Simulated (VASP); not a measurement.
**YN: single point with PBE**

The system is YN.

```
CELL_PARAMETERS angstrom
3.30661 0.00000 0.00000
-1.65330 2.86361 0.00000
0.00000 0.00000 3.01665
ATOMIC_POSITIONS crystal
Y 0.00000 0.00000 0.00000
N 0.66667 0.33333 0.50000
```

```
Program             : VASP 6.6.1
Task                : single point
Functional          : PBE
Potentials or basis : VASP PAW PBE potentials, release 64 (Y_sv, N)
Cutoff              : 600 eV
k mesh              : 12 × 12 × 10
Occupations         : gaussian, width 0.05 eV
Spin                : no spin polarisation
```

```
Pressure               : 6.0 GPa
Band gap on the k mesh : 0.04 eV
```

Levels at points of the mesh, in eV from the valence-band top:
| k point | band 6 | band 7 | band 8 | band 9 | band 10 | band 11 |
| --- | --- | --- | --- | --- | --- | --- |
| (0.00, 0.00, 0.00) | -1.72 | -1.72 | -0.08 | 0.11 | 3.30 | 5.98 |
| (0.50, 0.00, 0.00) | -3.90 | -1.26 | -0.64 | 0.31 | 5.57 | 6.42 |
| (0.00, 0.00, 0.50) | -4.57 | -1.12 | -1.12 | 3.23 | 3.23 | 5.10 |
| (0.50, 0.00, 0.50) | -3.30 | -2.56 | -2.45 | 2.78 | 5.69 | 7.51 |

It took 32 s on 1 thread of Intel(R) Xeon(R) Platinum 8488C (Sapphire Rapids), with other jobs on the host, peak memory 0.21 GiB.

Caveat: the cell stands under pressure; semilocal functionals underestimate gaps, and a narrow one can read as zero. A k mesh can miss the band edges.
